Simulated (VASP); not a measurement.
# BiTe (R-3m) in VASP: notebook, part 2 of 2

VASP 6.6.1. Earlier steps stand in the parts before.

## Step 5: Single point, PBEsol

This run uses another cell than the first one, of 31.70 Å³/atom.

File INCAR:

```
ALGO     = Normal         # electronic algorithm
EDIFF    = 1E-6           # SCF threshold, eV
ENCUT    = 500            # plane-wave cutoff, eV
GGA      = PS             # functional
GGA_COMPAT= False        
ISIF     = 2              # what is computed and relaxed
ISMEAR   = -1             # smearing method
LASPH    = True           # aspherical terms in the spheres
LCHARG   = False          # write CHGCAR
LREAL    = False          # projectors in reciprocal space
LWAVE    = False          # write WAVECAR
NBANDS   = 18             # bands
NELM     = 120            # most SCF steps
PREC     = Accurate       # precision mode
SIGMA    = 0.15           # smearing width, eV
```

File KPOINTS:

```
k-points
0
Gamma
  8 8 8
```

File POSCAR:

```
BiTe
1.0
    2.3732511023      1.3701970492      3.2495731618
   -2.3732511023      1.3701970492      3.2495731618
    0.0000000000     -2.7403940983      3.2495731618
Bi Te
1 1
Direct
    0.5000000000      0.5000000000      0.5000000000
    0.0000000000      0.0000000000      0.0000000000
```

Potentials or basis: VASP PAW PBE potentials, release 64 (Bi_d, Te).

On the command line:

```bash
$ cat potpaw_PBE.64/Bi_d/POTCAR potpaw_PBE.64/Te/POTCAR > POTCAR
$ mpirun -np 1 vasp_std > vasp.out
```

OUTCAR:

```text
EDIFF = 1E-6
   ENCUT = 500
   GGA = PS
   ISIF = 2
   ISMEAR = -1
   LASPH = True
   LREAL = False
   NELM = 120
   PREC = Accurate

 ion  position               nearest neighbor table
   1  0.500  0.500  0.500-   2 3.19   2 3.19   2 3.19   2 3.19   2 3.19   2 3.19
   2  0.000  0.000  0.000-   1 3.19   1 3.19   1 3.19   1 3.19   1 3.19   1 3.19

  LATTYP: Found a trigonal (rhomboedric) cell.
 ALAT       =     4.2508218596
 COS(alpha) =     0.3765931533

  Lattice vectors:

 A1 = (   2.3732511023,   1.3701970492,   3.2495731618)
 A2 = (  -2.3732511023,   1.3701970492,   3.2495731618)
 A3 = (   0.0000000000,  -2.7403940983,   3.2495731618)

Analysis of symmetry for initial positions (statically):
=====================================================================
 Subroutine PRICEL returns:
 Original cell was already a primitive cell.

 Routine SETGRP: Setting up the symmetry group for a
 trigonal (rhombohedral) supercell.

 Subroutine GETGRP returns: Found 12 space group operations
[... 159 lines left out ...]
  ---------------------------------------------------
  free energy    TOTEN  =        -8.05490181 eV

  energy without entropy =       -7.97363331  energy(sigma->0) =       -8.01426756

 E-fermi :   7.2775     XC(G=0):  -9.9081

 val. band max:        7.2680432708   @ k =   0.5000   0.1250  -0.0000
 cond. band min:       7.2961372734   @ k =   0.3750   0.1250   0.0000
 fundamental gap:      0.0280940027
 Fermi energy:         7.2774614539

 k-point     1 :       0.0000    0.0000    0.0000
  band No.  band energies     occupation
      1     -15.8742      2.00000
      2     -15.8742      2.00000
      3     -15.8658      2.00000
      4     -15.8658      2.00000
      5     -15.8461      2.00000
      6      -6.6540      2.00000
[... 481 lines left out ...]
      5     -15.8431      2.00000
      6      -5.6820      2.00000
[... 10 lines left out ...]
     17      15.8147      0.00000
     18      18.2709      0.00000

 [... further k-points ...]

------------------------ aborting loop because EDIFF is reached ----------------------------------------

  FORCE on cell =-STRESS in cart. coord.  units (eV):
  Direction    XX          YY          ZZ          XY          YZ          ZX
  --------------------------------------------------------------------------------------
  -------------------------------------------------------------------------------------
  Total        0.3401839      0.3401839      0.1873018     -0.0000000      0.0000000      0.0000000
  in kB        8.5964684      8.5964670      4.7331292     -0.0000000      0.0000000      0.0000000
  external PRESSURE =       7.3086882 kB  Pullay stress =       0.0000000 kB

 VOLUME and BASIS-vectors are now :
 -----------------------------------------------------------------------------
  energy-cutoff  :      500.00
  volume of cell :       63.40
      direct lattice vectors                 reciprocal lattice vectors
     2.373251102  1.370197049  3.249573162     0.210681457  0.121637006  0.102577575
    -2.373251102  1.370197049  3.249573162    -0.210681457  0.121637006  0.102577575
     0.000000000 -2.740394098  3.249573162     0.000000000 -0.243274012  0.102577575

 POSITION                                       TOTAL-FORCE (eV/Angst)
 -----------------------------------------------------------------------------------
      0.00000      0.00000      4.87436         0.000000     -0.000000     -0.000000
      0.00000      0.00000      0.00000        -0.000000      0.000000      0.000000
 -----------------------------------------------------------------------------------
    total drift:                               -0.000000      0.000000     -0.000000

  FREE ENERGIE OF THE ION-ELECTRON SYSTEM (eV)
  ---------------------------------------------------
  free  energy   TOTEN  =        -8.0549018128 eV

  energy  without entropy=       -7.9736333091  energy(sigma->0) =       -8.01426756
```

It took 35 s on 1 thread of Intel Xeon 8481C, shared host; peak memory 0.22 GiB.

Results:

```yaml
Free_energy: -8.0549 eV
Pressure: 0.7 GPa
Band_gap_on_the_k_mesh: zero (an odd number of electrons rules out a gap without spin polarisation)
```

Stress tensor (GPa, compression positive):
```
0.86 0.00 0.00
0.00 0.86 0.00
0.00 0.00 0.47
```

Caveat: the PAW data sets were made with another functional, which shifts forces and pressure a little; spin-orbit coupling is left out, which moves the levels of the heavy elements; an odd number of electrons without spin polarisation forces a metal; a magnetic or distorted state may lie lower.

## Step 6: The runs side by side

| cell | gap on the mesh (eV) | pressure (GPa) |
| --- | --- | --- |
| a = 4.425 Å, angles 67.9°, 2 atoms | none | -4.6 |
| a = 4.368 Å, angles 67.9°, 2 atoms | none | -3.2 |
| a = 4.310 Å, angles 67.9°, 2 atoms | none | -1.5 |
| a = 4.251 Å, angles 67.9°, 2 atoms | none | 0.7 |

Alike in all rows: task single point; level PBEsol; potentials or basis VASP PAW PBE potentials, release 64 (Bi_d, Te); no spin polarisation; k mesh 8 × 8 × 8; cutoff (eV) 500; smearing fermi-dirac 0.15 eV.

Caveats: the PAW data sets were made with another functional, which shifts forces and pressure a little; spin-orbit coupling is left out, which moves the levels of the heavy elements; an odd number of electrons without spin polarisation forces a metal; a magnetic or distorted state may lie lower; the cell stands under tension (at least some runs).

Absolute energies hang on the potentials; compare differences alone.

The gap in the log of VASP goes by the Fermi energy; the results here count the filled bands.